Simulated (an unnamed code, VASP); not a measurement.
## Two plane-wave programs on HfTeS

```
Hf S Te
1.0
     3.82322    0.00000    0.00000
    -1.91161    3.31101    0.00000
     0.00000    0.00000   30.89109
Hf S Te
1 1 1
Direct
  0.00000 0.00000 0.29771
  0.33333 0.66667 0.33902
  0.66667 0.33333 0.23731
```

Alike in both runs: task single point; functional PBE; k mesh 6 × 6 × 1; occupations fermi-dirac, width 0.02 eV; no spin polarisation.

|  | VASP | unnamed code |
| --- | --- | --- |
| version | VASP 6.6.1 | unnamed code |
| potentials or method | VASP PAW PBE potentials, release 64 (Hf_pv, S, Te) | plane waves, PAW |
| plane-wave cutoff (eV) | 400 | 420 |
| valence electrons in the cell | 22 | 48 |

|  | VASP | unnamed code | unnamed code less VASP |
| --- | --- | --- | --- |
| rms of the force components (eV/Å) | 0.102 | 0.111 | +0.0088 |

Atom by atom the forces differ by 0.020 eV/Å (rms over components). VASP's potentials hold 22 valence electrons a cell and the unnamed code's 48, so a difference there can come from the potentials and not from the codes. The unnamed code's warnings: xc potential rough in thin density.

Spin-orbit coupling is off throughout.

Run times:

|  | VASP | unnamed code |
| --- | --- | --- |
| wall time | not given | 3.9 s |
| run on | 1 core | 4 threads |
| processor | Intel Xeon 8481C | Arm Neoverse V1 |
| launch command | `mpirun -np 1 vasp_std > vasp.out` | `dft run input.yaml --threads 4 --pin off --max-ram 4608MiB --backend cpu --events-out ev --progress --plain --runs-dir out` |

Each time is that of a single run on a host shared with other jobs, which can slow it. A run may also have computed things that aren't shown. The unnamed code was a development build.
